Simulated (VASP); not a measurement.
# GaSb (I4mm) in VASP: relaxation of cell and atoms with PBE

Aim: the relaxation of cell and atoms of GaSb with PBE.

Program: VASP 6.6.1. These are calculated values, not measurements. Logs are shortened: lines on timing, memory, paths and dates and some standing lists are left out, and cuts for length are marked.

## Step 1: The cell of the first run

It takes space group I4mm (No. 107, tetragonal). The conventional cell has a = 3.894 Å, b = 3.894 Å, c = 6.920 Å, α = 90.00°, β = 90.00°, γ = 90.00°. Within 3.6 Å of Ga (site symmetry 4mm) lie 5 Sb at 2.71 to 2.85 Å. Within 3.6 Å of Sb (site symmetry 4mm) lie 5 Ga at 2.71 to 2.85 Å.

The cell was generated, and may not be a known phase.

## Step 2: Relaxation of cell and atoms, PBE

Input file INCAR:

```
ALGO = Normal
EDIFF = 1E-7
EDIFFG = -0.01
ENCUT = 500
GGA = PE
GGA_COMPAT = F
IBRION = 2
ISIF = 3
ISMEAR = 0
LASPH = T
LCHARG = F
LREAL = F
LWAVE = F
NELM = 120
NELMIN = 4
NSW = 100
PREC = Accurate
SIGMA = 0.1
```

Input file KPOINTS:

```
k-points
0
Gamma
  16 16 16
```

Input file POSCAR:

```
GaSb
1.0
   -1.9471597591      1.9471597591      3.4602245739
    1.9471597591     -1.9471597591      3.4602245739
    1.9471597591      1.9471597591     -3.4602245739
Ga Sb
1 1
Direct
    0.2475931052      0.2475931052      0.0000000000
    0.8553794848      0.8553794848      0.0000000000
```

Potentials or basis: VASP PAW PBE potentials, release 64 (Ga_d, Sb).

Started as:

```
> cat potpaw_PBE.64/Ga_d/POTCAR potpaw_PBE.64/Sb/POTCAR > POTCAR
> mpirun -np 1 vasp_std > vasp.out
```

OUTCAR:

```text
EDIFF = 1E-7
   EDIFFG = -0.01
   ENCUT = 500
   GGA = PE
   IBRION = 2
   ISIF = 3
   ISMEAR = 0
   LASPH = T
   LREAL = F
   NELM = 120
   NELMIN = 4
   NSW = 100
   PREC = Accurate

 ion  position               nearest neighbor table
   1  0.248  0.248  0.000-   2 2.71   2 2.85   2 2.85   2 2.85   2 2.85
   2  0.855  0.855  0.000-   1 2.71   1 2.85   1 2.85   1 2.85   1 2.85

  LATTYP: Found a body centered tetragonal cell.
 ALAT       =     3.8943195182
 C/A-ratio  =     1.7770624920

  Lattice vectors:

 A1 = (  -1.9471597591,   1.9471597591,   3.4602245739)
 A2 = (   1.9471597591,  -1.9471597591,   3.4602245739)
 A3 = (   1.9471597591,   1.9471597591,  -3.4602245739)

Analysis of symmetry for initial positions (statically):
=====================================================================
 Subroutine PRICEL returns:
 Original cell was already a primitive cell.

 Routine SETGRP: Setting up the symmetry group for a
 body centered tetragonal supercell.

 Subroutine GETGRP returns: Found  8 space group operations
 (whereof  8 operations were pure point group operations)
 out of a pool of 16 trial point group operations.

The static configuration has the point symmetry C_4v.

Analysis of symmetry for dynamics (positions and initial velocities):
=====================================================================
 Subroutine PRICEL returns:
 Original cell was already a primitive cell.

 Routine SETGRP: Setting up the symmetry group for a
 body centered tetragonal supercell.

 Subroutine GETGRP returns: Found  8 space group operations
 (whereof  8 operations were pure point group operations)
 out of a pool of 16 trial point group operations.

The dynamic configuration has the point symmetry C_4v.

 Subroutine INISYM returns: Found  8 space group operations
 (whereof  8 operations are pure point group operations),
 and found     1 'primitive' translations

----------------------------------------------------------------------------------------

                                     Primitive cell

  volume of cell :      52.4768

  direct lattice vectors                    reciprocal lattice vectors
    -1.947159759  1.947159759  3.460224574     0.000000000  0.256784271  0.144499292
     1.947159759 -1.947159759  3.460224574     0.256784271  0.000000000  0.144499292
     1.947159759  1.947159759 -3.460224574     0.256784271  0.256784271  0.000000000

  length of vectors
     4.422218488  4.422218488  4.422218488     0.294649295  0.294649295  0.363147799

  position of ions in fractional coordinates (direct lattice)
     0.247593105  0.247593105  0.000000000
     0.855379485  0.855379485  0.000000000

  ion indices of the primitive-cell ions
   primitive index   ion index
                 1           1
                 2           2

----------------------------------------------------------------------------------------

 KPOINTS: k-points

Automatic generation of k-mesh.
 Grid dimensions read from file:
 generate k-points for:   16   16   16

 Generating k-lattice:

  Cartesian coordinates                     Fractional coordinates (reciprocal lattice)
     0.000000000  0.016049017  0.009031206     0.062500000  0.000000000 -0.000000000
     0.016049017  0.000000000  0.009031206     0.000000000  0.062500000 -0.000000000
     0.016049017  0.016049017  0.000000000     0.000000000  0.000000000  0.062500000

  Length of vectors
     0.018415581  0.018415581  0.022696737

  Shift w.r.t. Gamma in fractional coordinates (k-lattice)
     0.000000000  0.000000000  0.000000000

 Subroutine IBZKPT returns following result:
 ===========================================

 Found    349 irreducible k-points:

 Following reciprocal coordinates:
            Coordinates               Weight
  0.000000  0.000000  0.000000      1.000000
  0.062500  0.000000 -0.000000      8.000000
  0.125000  0.000000 -0.000000      8.000000
  0.187500  0.000000  0.000000      8.000000
  0.250000  0.000000 -0.000000      8.000000
  0.312500  0.000000 -0.000000      8.000000
[... 16 lines left out ...]
 -0.125000  0.062500  0.000000     16.000000
 -0.062500  0.062500  0.000000      4.000000
 [... further k-points ...]
   k-points           NKPTS =    349   k-points in BZ     NKDIM =    349   number of bands    NBANDS=     13
   number of dos      NEDOS =    301   number of ions     NIONS =      2
   total plane-waves  NPLWV =  32768
   dimension x,y,z NGX =    32 NGY =   32 NGZ =   32
   dimension x,y,z NGXF=    64 NGYF=   64 NGZF=   64
   ions per type =               1   1
   NGX,Y,Z   is equivalent  to a cutoff of  12.03, 12.03, 12.03 a.u.
   NGXF,Y,Z  is equivalent  to a cutoff of  24.06, 24.06, 24.06 a.u.
 SYSTEM =  unknown system
   PREC   = accura    normal or accurate (medium, high low for compatibility)
   ISTART =      0    job   : 0-new  1-cont  2-samecut
   ICHARG =      2    charge: 1-file 2-atom 10-const
   ISPIN  =      1    spin polarized calculation?
   LNONCOLLINEAR =      F non collinear calculations
   LSORBIT =      F    spin-orbit coupling
   LASPH  =      T    aspherical Exc in radial PAW
   ENCUT  =  500.0 eV  36.75 Ry    6.06 a.u.   8.06  8.06  8.06*2*pi/ulx,y,z
   NELM   =    120;   NELMIN=  4; NELMDL= -5     # of ELM steps
   EDIFF  = 0.1E-06   stopping-criterion for ELM
   LREAL  =      F    real-space projection
   EDIFFG = -.1E-01   stopping-criterion for IOM
   NSW    =    100    number of steps for IOM
   IBRION =      2    ionic relax: 0-MD 1-quasi-New 2-CG
   NFREE  =      1    steps in history (QN), initial steepest desc. (CG)
   ISIF   =      3    stress and relaxation
   ISYM   =      2    0-nonsym 1-usesym 2-fastsym
   POTIM  = 0.5000    time-step for ionic-motion
   TEBEG  =    0.0;   TEEND  =   0.0 temperature during run
   PSTRESS=    0.0 pullay stress
   NELECT =      18.0000    total number of electrons
   NUPDOWN=      -1.0000    fix difference up-down
   EMIN   =  10.00;   EMAX   =-10.00  energy-range for DOS
   EFERMI =   0.00;   METHOD = LEGACY
   ISMEAR =     0;   SIGMA  =   0.10  broadening in eV -4-tet -1-fermi 0-gaus
   EFERMI_NEDOS =   21; number of points for ismear=-14 and -15
   IALGO  =     38    algorithm
   IMIX   =      4    mixing-type and parameters
     AMIX     =   0.40;   BMIX     =  1.00
     AMIX_MAG =   1.60;   BMIX_MAG =  1.00
  volume/ion in A,a.u.               =      26.24       177.07
  Fermi-wavevector in a.u.,A,eV,Ry     =   1.145979  2.165586 17.868082  1.313267
  Thomas-Fermi vector in A             =   2.282665
   LORBIT       =      0    0 simple, 1 ext, 2 COOP (PROOUT), +10 PAW based schemes
   GGA     = PE    functional components
   LHFCALC =     F    Hartree Fock is set to
   AEXX    =    0.0000 exact exchange contribution
   IVDW    =     0    specifies the selected vdW correction
   LEPSILON=     F    determine dielectric tensor
   LRPA    =     F    only Hartree local field effects (RPA)
 conjugate gradient relaxation of ions
 non-spin polarized calculation
 Gauss-broadening in eV      SIGMA  =   0.10
  energy-cutoff  :      500.00
  volume of cell :       52.48
 maximum number of plane-waves:      1360
   NGX = 17   NGY = 17   NGZ = 17

--------------------------------------- Ionic step        1  -------------------------------------------

 number of electron      18.0000000 magnetization

 Free energy of the ion-electron system (eV)
  ---------------------------------------------------
  ext. energy  EPLUGINS =         0.00000000
  ---------------------------------------------------
  free energy    TOTEN  =        -6.98722304 eV

  energy without entropy =       -6.98131773  energy(sigma->0) =       -6.98427038

------------------------ aborting loop because EDIFF is reached ----------------------------------------

  FORCE on cell =-STRESS in cart. coord.  units (eV):
  Direction    XX          YY          ZZ          XY          YZ          ZX
  --------------------------------------------------------------------------------------
  -------------------------------------------------------------------------------------
  Total       -0.0534440     -0.0534440      0.1721834      0.0000000      0.0000000      0.0000000
  in kB       -1.6317070     -1.6317070      5.2569572      0.0000000      0.0000000      0.0000000
  external PRESSURE =       0.6645144 kB  Pullay stress =       0.0000000 kB

 VOLUME and BASIS-vectors are now :
 -----------------------------------------------------------------------------
  energy-cutoff  :      500.00
  volume of cell :       52.48
      direct lattice vectors                 reciprocal lattice vectors
    -1.947159759  1.947159759  3.460224574     0.000000000  0.256784271  0.144499292
     1.947159759 -1.947159759  3.460224574     0.256784271  0.000000000  0.144499292
     1.947159759  1.947159759 -3.460224574     0.256784271  0.256784271  0.000000000
[... 217 lines left out ...]
 POSITION                                       TOTAL-FORCE (eV/Angst)
 -----------------------------------------------------------------------------------
      0.00000      0.00000      1.72301        -0.000000     -0.000000     -0.004730
      0.00000      0.00000      6.02802         0.000000      0.000000      0.004730
 -----------------------------------------------------------------------------------
    total drift:                                0.000003      0.000003      0.000766

  FREE ENERGIE OF THE ION-ELECTRON SYSTEM (eV)
  ---------------------------------------------------
  free  energy   TOTEN  =        -6.9889063750 eV

  energy  without entropy=       -6.9827672463  energy(sigma->0) =       -6.98583681

--------------------------------------- Ionic step        8  -------------------------------------------

 number of electron      18.0000002 magnetization

 Free energy of the ion-electron system (eV)
  ---------------------------------------------------
  ext. energy  EPLUGINS =         0.00000000
  ---------------------------------------------------
  free energy    TOTEN  =        -6.98890780 eV

  energy without entropy =       -6.98277857  energy(sigma->0) =       -6.98584318

 E-fermi :   5.3859     XC(G=0):  -9.6789

 val. band max:        5.3796408937   @ k =  -0.4375   0.1250   0.0000
 cond. band min:       5.3902650186   @ k =   0.3125   0.2500   0.1875
 fundamental gap:      0.0106241249
 Fermi energy:         5.3859207957

 k-point     1 :       0.0000    0.0000    0.0000
  band No.  band energies     occupation
      1      -9.3506      2.00000
      2      -9.3483      2.00000
      3      -9.3464      2.00000
      4      -9.3208      2.00000
      5      -9.3208      2.00000
      6      -5.9980      2.00000
      7       4.9696      2.00000
      8       5.4961      0.11905
      9       5.5380      0.03147
     10       5.5380      0.03147
     11       8.3976      0.00000
     12      10.5454      0.00000
     13      10.5454      0.00000

 k-point     2 :       0.0625    0.0000   -0.0000
  band No.  band energies     occupation
      1      -9.3505      2.00000
      2      -9.3475      2.00000
      3      -9.3472      2.00000
      4      -9.3212      2.00000
      5      -9.3204      2.00000
      6      -5.9520      2.00000
      7       4.2457      2.00000
      8       5.3920      0.93203
      9       5.5611      0.01325
     10       6.1270      0.00000
     11       8.4512      0.00000
[... 339 lines left out ...]
 k-point    24 :      -0.0625    0.0625    0.0000
  band No.  band energies     occupation
      1      -9.3496      2.00000
      2      -9.3481      2.00000
      3      -9.3469      2.00000
      4      -9.3213      2.00000
      5      -9.3207      2.00000
      6      -5.9260      2.00000
      7       4.0996      2.00000
      8       5.3200      1.64907
      9       5.3940      0.90902
     10       6.4394      0.00000
     11       8.5777      0.00000
     12      10.2728      0.00000
     13      10.3148      0.00000

 [... further k-points ...]

------------------------ aborting loop because EDIFF is reached ----------------------------------------

  FORCE on cell =-STRESS in cart. coord.  units (eV):
  Direction    XX          YY          ZZ          XY          YZ          ZX
  --------------------------------------------------------------------------------------
  -------------------------------------------------------------------------------------
  Total       -0.0172193     -0.0172193     -0.0159267      0.0000000      0.0000000      0.0000000
  in kB       -0.5223494     -0.5223494     -0.4831359      0.0000000      0.0000000      0.0000000
  external PRESSURE =      -0.5092782 kB  Pullay stress =       0.0000000 kB

 VOLUME and BASIS-vectors are now :
 -----------------------------------------------------------------------------
  energy-cutoff  :      500.00
  volume of cell :       52.82
      direct lattice vectors                 reciprocal lattice vectors
    -1.938304865  1.938304865  3.514486282     0.000000000  0.257957357  0.142268303
     1.938304865 -1.938304865  3.514486282     0.257957357  0.000000000  0.142268303
     1.938304865  1.938304865 -3.514486282     0.257957357  0.257957357  0.000000000

 POSITION                                       TOTAL-FORCE (eV/Angst)
 -----------------------------------------------------------------------------------
      1.93830      1.93830     -1.79148         0.000000      0.000000     -0.002957
      0.00000      0.00000      6.02975        -0.000000     -0.000000      0.002957
 -----------------------------------------------------------------------------------
    total drift:                                0.000002      0.000002      0.000972

  FREE ENERGIE OF THE ION-ELECTRON SYSTEM (eV)
  ---------------------------------------------------
  free  energy   TOTEN  =        -6.9889077986 eV

  energy  without entropy=       -6.9827785659  energy(sigma->0) =       -6.98584318

 reached required accuracy - stopping structural energy minimisation
```

Run time: 23 min. Hardware: 1 thread of Oxide Virtual Turin-like, shared host; peak memory 0.37 GiB.

Results:

- Free energy: -6.9889 eV
- Relaxed volume: 26.41 Å³/atom
- Relaxed cell: a = 4.457 Å, b = 4.457 Å, c = 4.457 Å, α = 128.44°, β = 128.44°, γ = 75.91°
- Space group after relaxing (to 0.1 Å): I4mm (No. 107)
- Energy gained by relaxing: 0.8 meV/atom
- Ionic steps: 8
- Pressure after relaxing: -0.1 GPa
- Band gap on the k mesh: zero (bands 9 and 10 overlap by 2.69 eV)

Forces on the atoms (eV/Å):
```
Ga   0.000  0.000 -0.003
Sb   0.000  0.000  0.003
```

Step by step:
```csv
step,energy change (eV),largest force (eV/Å),pressure (GPa),volume (Å³)
1,0.0000,0.0033,0.07,52.48
2,-0.0005,0.0478,0.01,52.56
3,-0.0006,0.0640,0.00,52.59
4,-0.0009,0.0532,-0.02,52.64
5,-0.0016,0.0217,-0.03,52.76
6,-0.0008,0.0613,-0.08,53.00
7,-0.0017,0.0047,-0.07,52.81
8,-0.0017,0.0030,-0.05,52.82
```

Final structure:
```
CELL_PARAMETERS angstrom
-1.93830 1.93830 3.51449
1.93830 -1.93830 3.51449
1.93830 1.93830 -3.51449
ATOMIC_POSITIONS crystal
Ga 0.24513 0.24513 0.00000
Sb 0.85784 0.85784 0.00000
```

Levels at points of the mesh, in eV from the Fermi level:
```csv
k point,band 7,band 8,band 9,band 10,band 11,band 12
"(0.00, 0.00, 0.00)",-0.42,0.11,0.15,0.15,3.01,5.16
"(0.50, 0.00, 0.00)",-6.84,-1.58,1.01,1.22,3.33,4.31
"(0.50, 0.50, 0.00)",-4.41,-4.37,-2.99,-1.06,2.09,6.09
"(0.50, 0.50, 0.50)",-6.13,-1.18,-1.18,-0.46,4.01,9.12
```

Caveat: spin-orbit coupling is left out, which moves the levels of the heavy elements.
